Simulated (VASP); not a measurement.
Zr18H3NO36, 58 atoms in the cell. The cell holds a slab with vacuum, 58 atoms: a = 10.798 Å, b = 10.798 Å, c = 19.908 Å, α = 90.00°, β = 90.00°, γ = 60.00°. 

| Item | Value |
| --- | --- |
| Program | VASP 6.6.1 |
| Task | single point |
| Functional | PBE |
| Dispersion | D3(BJ) |
| Potentials or basis | VASP PAW PBE potentials, release 64 (Zr_sv, O, N, H) |
| Cutoff | 520 eV |
| k mesh | 1 × 1 × 1 |
| Occupations | gaussian, width 0.03 eV |
| Spin | no spin polarisation |
| Dipole correction | no |
| Further INCAR settings | LREAL = Auto; ALGO = Normal; EDIFF = 1e-06; NBANDS = 255; NELMDL = -8 |

Potentials or basis: VASP PAW PBE potentials, release 64 (Zr_sv, O, N, H).

Launch:

```sh
$ cat potpaw_PBE.64/Zr_sv/POTCAR potpaw_PBE.64/O/POTCAR potpaw_PBE.64/N/POTCAR potpaw_PBE.64/H/POTCAR > POTCAR
$ mpirun -np 1 vasp_gam > vasp.out
```

Hardware: 1 thread of AMD EPYC 7R13, with other jobs on the host.

Estimate the wall time of this run.

Wall time 45 min on 1 thread of AMD EPYC 7R13, on a shared host, peak memory 1.7 GiB. Counts: scf iterations 30, k points 1.
